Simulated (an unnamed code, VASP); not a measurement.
# KI: VASP beside the unnamed code

File INCAR:

```
SYSTEM = KI
PREC     = Accurate       ! precision mode
ENCUT    = 520            ! plane-wave cutoff, eV
EDIFF    = 1E-6           ! SCF threshold, eV
ISMEAR   = 0              ! smearing method
SIGMA    = 0.05           ! smearing width, eV
LREAL    = .False.        ! projectors in reciprocal space
LASPH    = .True.         ! aspherical terms in the spheres
NELM     = 80             ! most SCF steps
ALGO     = Normal         ! electronic algorithm
ISIF     = 2              ! what is computed and relaxed
LWAVE    = .False.        ! write WAVECAR
LCHARG   = .False.        ! write CHGCAR
GGA      = PE             ! functional
NBANDS   = 15             ! bands
```

KPOINTS

```
Automatic mesh
0
Gamma
  6 6 6
  0 0 0
```

The input POSCAR:

```
KI
1.0
    4.1624607602      0.0000000000      0.0000000000
    0.0000000000      4.1624607602      0.0000000000
    0.0000000000      0.0000000000      4.2911966600
K I
1 1
Direct
    0.0000000000      0.0000000000      0.0000000000
    0.5000000000      0.5000000000      0.5000000000
```

Input for the unnamed code:

```yaml
crystal:
  lattice:
    - [4.1624607602, 0.0, 0.0]
    - [0.0, 4.1624607602, 0.0]
    - [0.0, 0.0, 4.29119666]
  atoms:
    - { symbol: K, position: [0.0, 0.0, 0.0] }
    - { symbol: I, position: [0.5, 0.5, 0.5] }
basis:
  ecutwfc: 420
kpoints:
  mp_grid: { grid: [6, 6, 6] }
hamiltonian:
  xc: pbe
scf:
  occupations: { method: gaussian, width: 0.05 }
output:
  forces: true
  stress: true
  eigenvalues: true
```

Change from the starting cell: strain -0.030 along x and y, +0.000 along z, atoms carried along.

Alike in both runs: task single point; functional PBE; k mesh 6 × 6 × 6; occupations gaussian, width 0.05 eV; no spin polarisation.

|  | VASP | unnamed code |
| --- | --- | --- |
| version | VASP 6.6.1 | unnamed code |
| potentials or method | VASP PAW PBE potentials, release 64 (K_sv, I) | scalar-relativistic, plane waves, PAW |
| plane-wave cutoff (eV) | 520 | 420 |
| valence electrons in the cell | 16 | 26 |

|  | VASP | unnamed code | unnamed code less VASP |
| --- | --- | --- | --- |
| gap on the k mesh at the Fermi level (eV) | 3.41 | 3.42 | +0.004 |
| least direct gap on the mesh (eV) | 3.77 | 3.78 | +0.007 |
| pressure (GPa) | 1.6 | 1.5 | -0.04 |
| traceless stress, the component that is largest in VASP (GPa) | -0.67 | -0.67 | -0.002 |

VASP's potentials hold 16 valence electrons a cell and the unnamed code's 26, so a difference there can come from the potentials and not from the codes.

Spin-orbit coupling is off throughout.

How long it took:

- unnamed code: 3.4 s of wall time on 1 thread (processor not recorded), started by `dft run input.yaml --threads 1 --pin off --max-ram 1228MiB --backend cpu --events-out ev --progress --plain --runs-dir out`.

Each time is that of a single run on a shared host, so it is rough. A run may also have computed things that aren't shown. The unnamed code was a development build. These times show the scale of the cost.
